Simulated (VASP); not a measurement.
YBe: single point with PBE

YBe:

```
CELL_PARAMETERS angstrom
0.00000 2.84421 2.84421
2.84421 0.00000 2.84421
2.84421 2.84421 0.00000
ATOMIC_POSITIONS crystal
Y 0.00000 0.00000 0.00000
Be 0.50000 0.50000 0.50000
```

```json
{"Program": "VASP 6.6.1", "Task": "single point", "Functional": "PBE", "Potentials or basis": "VASP PAW PBE potentials, release 64 (Y_sv, Be)", "Cutoff": "520 eV", "k mesh": "16 × 16 × 16", "Occupations": "gaussian, width 0.1 eV", "Spin": "no spin polarisation", "Dipole correction": "no", "Further INCAR settings": "ALGO = Normal; EDIFF = 1e-06; NBANDS = 14"}
```

* Pressure: -0.1 GPa
* Band gap on the k mesh: zero (an odd number of electrons rules out a gap without spin polarisation)

Levels at points of the mesh, in eV from the Fermi level:
```
           k point  band 3  band 4  band 5  band 6  band 7  band 8  band 9  band 10  band 11  band 12
(0.00, 0.00, 0.00)  -22.22  -22.22   -5.61    1.89    1.89    1.89    2.92     2.92     3.92     3.92
(0.50, 0.00, 0.00)  -22.25  -22.25   -2.64   -2.20    0.08    0.08    4.20     4.20     4.92     6.31
(0.50, 0.50, 0.00)  -22.30  -22.30   -3.16   -0.65   -0.02    2.21    2.21     3.95     4.82     4.82
```

Wall time 35 s on 1 thread of AMD EPYC 9R45 96-Core Processor (Zen 5), with other jobs on the host, peak memory 0.23 GiB.
